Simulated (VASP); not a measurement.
Here is a VASP 6.6.1 calculation.

INCAR

```
SYSTEM = LiNbO3
PREC = Accurate
ENCUT = 520
EDIFF = 1E-7
ISMEAR = 0
SIGMA = 0.05
LREAL = .False.
LASPH = .True.
NELM = 80
ALGO = Normal
ISIF = 2
LWAVE = .False.
LCHARG = .True.
GGA = CA
LELF = .True.
LVHAR = .True.
NBANDS = 45
```

File KPOINTS:

```
regular mesh
0
Gamma
  6 6 6
  0 0 0
```

File POSCAR:

```
LiNbO3
1.0
    2.5620337041      1.4791908488      4.5184286557
   -2.5620337041      1.4791908488      4.5184286557
    0.0000000000     -2.9583816974      4.5184286558
Li Nb O
2 2 6
Direct
    0.2508085083      0.2508085083      0.2483829834
    0.7508085083      0.7508085083      0.7483829834
    0.0005098988     -0.0005003494     -0.0000095494
    0.4994996506      0.5005098988      0.4999904506
    0.1286428015      0.3777744863      0.7478735582
    0.7510632209      0.1207838535      0.3760075025
    0.3699155383      0.7510632209      0.1268758177
    0.8777744863      0.6286428015      0.2478735582
    0.2510632209      0.8699155383      0.6268758177
    0.6207838535      0.2510632209      0.8760075025
```

Potentials or basis: VASP PAW LDA potentials, release 64 (Li_sv, Nb_sv, O).

Command:

```bash
$ cat potpaw_LDA.64/Li_sv/POTCAR potpaw_LDA.64/Nb_sv/POTCAR potpaw_LDA.64/O/POTCAR > POTCAR
$ mpirun -np 1 vasp_std > vasp.out
```

Task: Predict the largest force.

Result: 0.427 eV/Å.

Task: Estimate the band gap on the k mesh.

Result: 2.60 eV (least direct gap 2.68 eV).

Forces in eV/Å, atoms in the order of the input:
```
Li  -0.002 -0.054  0.000
Li   0.002 -0.054  0.000
Nb  -0.258  0.008  0.000
Nb   0.258  0.008  0.000
O   -0.016 -0.271 -0.329
O   -0.242  0.155  0.159
O    0.254  0.163  0.170
O    0.016 -0.271 -0.329
O   -0.254  0.163  0.170
O    0.242  0.155  0.159
```

Caveat: the cell differs from its parent crystal (atoms displaced along a vibrational mode). A k mesh can miss the band edges.

The LDA single point behind this (10 atoms in its input) took 9.6 min of wall time on one MPI rank of Intel Xeon Platinum 8488C (Sapphire Rapids). The host was shared, so the time is rough.
